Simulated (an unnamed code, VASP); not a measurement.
**Two plane-wave programs on Be3ZnO**

The input INCAR:

```
  ALGO = Normal
  EDIFF = 1E-7
  EDIFFG = -0.01
  ENCUT = 600
  GGA = PE
  GGA_COMPAT = F
  IBRION = 2
  ISIF = 3
  ISMEAR = 0
  LASPH = T
  LCHARG = F
  LREAL = F
  LWAVE = F
  NELM = 120
  NELMIN = 4
  NSW = 100
  PREC = Accurate
  SIGMA = 0.1
```

KPOINTS

```
k-points
0
Gamma
  12 12 12
```

The input POSCAR:

```
Be3ZnO
1.0
    2.4953619038      1.4406978669      2.5652983482
   -2.4953619038      1.4406978669      2.5652983482
    0.0000000000     -2.8813957338      2.5652983482
Be Zn O
3 1 1
Direct
    0.3993343581      0.3993343581      0.9363936735
    0.9363936735      0.3993343581      0.3993343581
    0.3993343581      0.9363936735      0.3993343581
    0.9768507784      0.9768507784      0.9768507784
    0.5894868318      0.5894868318      0.5894868318
```

Input for the unnamed code:

```yaml
crystal:
  lattice:
    - [2.4953619038, 1.4406978669, 2.5652983482]
    - [-2.4953619038, 1.4406978669, 2.5652983482]
    - [0.0, -2.8813957338, 2.5652983482]
  atoms:
    - { symbol: Be, position: [0.3993343581, 0.3993343581, 0.9363936735] }
    - { symbol: Be, position: [0.9363936735, 0.3993343581, 0.3993343581] }
    - { symbol: Be, position: [0.3993343581, 0.9363936735, 0.3993343581] }
    - { symbol: Zn, position: [0.9768507784, 0.9768507784, 0.9768507784] }
    - { symbol: O, position: [0.5894868318, 0.5894868318, 0.5894868318] }
basis:
  ecutwfc: 420
kpoints:
  mp_grid: { grid: [12, 12, 12] }
hamiltonian:
  xc: pbe
scf:
  occupations: { method: gaussian, width: 0.1 }
output:
  forces: true
  stress: true
  eigenvalues: true
  write_density: true
  write_potential: true
  elf: true
  volumetric_format: npy
relax:
  adjacent_minimum: "off"
  f_tol: 0.01
  max_steps: 80
  cell: { stress_tol: 0.05 }
```

Change from the starting cell: species swapped into the AgNO3 type (R3m, No. 160).

Alike in both runs: task relaxation of cell and atoms; functional PBE; k mesh 12 × 12 × 12; occupations gaussian, width 0.1 eV; no spin polarisation.

```csv
,VASP,unnamed code
version,VASP 6.6.1,unnamed code
potentials or method,"VASP PAW PBE potentials, release 64 (Be, Zn, O)","scalar-relativistic, plane waves, PAW"
plane-wave cutoff (eV),600,420
valence electrons in the cell,24,24
```

The unnamed code gave:

| Quantity | Value |
| --- | --- |
| gap on the k mesh at the Fermi level, each at its own relaxed structure (eV) | none |
| relaxed volume (Å³/atom) | 11.11 |
| relaxed length of the cell vector where the two differ most in proportion (Å) | 3.863 |

Problem. What did VASP give for the same quantities?

Solution. gap on the k mesh at the Fermi level, each at its own relaxed structure (eV): none; relaxed volume (Å³/atom): 11.10; relaxed length of the cell vector where the two differ most in proportion (Å): 3.862.

A gap of «none» marks a metal or a gap that the smearing closes.

Run times:

- unnamed code: 87 s of wall time on 1 thread of an Intel Xeon at 2.7 GHz, started by `dft run input.yaml --threads 1 --pin off --max-ram 2560MiB --backend cpu --events-out ev --progress --plain --runs-dir out`.

Each time is that of a single run on a shared host, so it is rough. The unnamed code's time covers its whole relaxation, of 4 steps. The unnamed code was a development build. These times show the scale of the cost.
